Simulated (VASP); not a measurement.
Wanted: the native input for a VASP 6.6.1 run.

```yaml
Task: single point
Functional: r2SCAN
Dispersion: rVV10
Potentials_or_basis: VASP PAW PBE potentials, release 64 (Na_pv, Cl)
Cutoff: 550 eV
k_mesh: 6 × 6 × 6
Occupations: gaussian, width 0.1 eV
Spin: no spin polarisation
Dipole_correction: no
Further_INCAR_settings: ALGO = Normal; EDIFF = 1e-06; NBANDS = 14
```

NaCl:

```
CELL_PARAMETERS angstrom
0.00000 2.80000 2.80000
2.80000 0.00000 2.80000
2.80000 2.80000 0.00000
ATOMIC_POSITIONS crystal
Na 0.00000 0.00000 0.00000
Cl 0.50000 0.50000 0.50000
```

One way to write it, as run:

POSCAR

```
NaCl
1.0
    0.0000000000      2.8000000000      2.8000000000
    2.8000000000      0.0000000000      2.8000000000
    2.8000000000      2.8000000000      0.0000000000
Na Cl
1 1
Direct
    0.0000000000      0.0000000000      0.0000000000
    0.5000000000      0.5000000000      0.5000000000
```

INCAR.step1

```
SYSTEM = NaCl
ALGO = Normal ; EDIFF = 1E-5
ENCUT = 550 ; GGA = PE
GGA_COMPAT = .False. ; ISMEAR = 0
LASPH = .True. ; LCHARG = .False.
LREAL = .False. ; LWAVE = .True.
NBANDS = 14 ; NELM = 120
PREC = Accurate ; SIGMA = 0.1
```

INCAR.step2

```
SYSTEM = NaCl
ALGO = Normal ; BPARAM = 11.95
CPARAM = 0.0093 ; EDIFF = 1E-6
ENCUT = 550 ; GGA_COMPAT = .False.
ISIF = 2 ; ISMEAR = 0
ISTART = 1 ; IVDW_NL = 2
LASPH = .True. ; LCHARG = .False.
LMIXTAU = .True. ; LREAL = .False.
LUSE_VDW = .True. ; LWAVE = .False.
METAGGA = R2SCAN ; NBANDS = 14
NELM = 120 ; PREC = Accurate
SIGMA = 0.1
```

KPOINTS

```
k-points
0
Gamma
  6 6 6
  0 0 0
```

Potentials or basis: VASP PAW PBE potentials, release 64 (Na_pv, Cl).

Run with:

```bash
$ cat potpaw_PBE.64/Na_pv/POTCAR potpaw_PBE.64/Cl/POTCAR > POTCAR
$ cp INCAR.step1 INCAR
$ mpirun -np 1 vasp_std > vasp.out
$ cp INCAR.step2 INCAR
$ mpirun -np 1 vasp_std > vasp.out
```

Results of the run:

* Pressure: -0.7 GPa
* Band gap on the k mesh: 5.93 eV

Caveat: the PAW data sets were made with another functional, which shifts forces and pressure a little.

Run time: 2.1 min on 1 thread of Intel Xeon 8481C, on a shared host, peak memory 0.28 GiB.
